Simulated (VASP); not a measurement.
Set up this calculation in VASP 6.6.1, as the native input.

- Task: single point
- Functional: PBEsol
- Dispersion: D4
- Potentials or basis: VASP PAW PBE potentials, release 64 (Hg, Te)
- Cutoff: 500 eV
- k mesh: 4 × 4 × 2
- Occupations: gaussian, width 0.01 eV
- Spin: no spin polarisation
- Dipole correction: no
- Further INCAR settings: ALGO = Normal; EDIFF = 1e-06; NBANDS = 36

The structure of HgTe lies in POSCAR:

```
HgTe
1.0
    4.8346668713      0.0000000000      0.0000000000
   -2.4173334357      4.1869437336      0.0000000000
    0.0000000000      0.0000000000     10.8244694810
Hg Te
3 3
Direct
    0.3161420000      0.3161420000      0.0000000000
    0.0000000000      0.6838580000      0.6666666667
    0.6838580000      0.0000000000      0.3333333333
    0.4855710000      0.4855710000      0.5000000000
    0.0000000000      0.5144290000      0.1666666667
    0.5144290000      0.0000000000      0.8333333333
```

The input as run:

INCAR

```
PREC = Accurate
ENCUT = 500
EDIFF = 1E-6
ISMEAR = 0
SIGMA = 0.01
LREAL = False
LASPH = True
NELM = 120
ALGO = Normal
ISIF = 2
LWAVE = False
LCHARG = False
GGA = PS
IVDW = 13
NBANDS = 36
GGA_COMPAT = False
```

KPOINTS

```
Automatic mesh
0
Gamma
  4 4 2
```

Potentials or basis: VASP PAW PBE potentials, release 64 (Hg, Te).

Launch:

```bash
$ cat potpaw_PBE.64/Hg/POTCAR potpaw_PBE.64/Te/POTCAR > POTCAR
$ mpirun -np 1 vasp_std > vasp.out
```

It gave:

| Quantity | Value |
| --- | --- |
| Pressure | -5.5 GPa |
| Largest force | 0.603 eV/Å |
| Band gap on the k mesh | 0.44 eV (least direct gap 0.58 eV) |
| Dispersion energy per atom | -0.211 eV |

Caveat: the cell stands under tension; the PAW data sets were made with another functional, which shifts forces and pressure a little; spin-orbit coupling is left out, which moves the levels of the heavy elements.

Wall time 63 s on 1 thread of Intel Xeon 8481C, with other jobs on the host, peak memory 0.32 GiB.
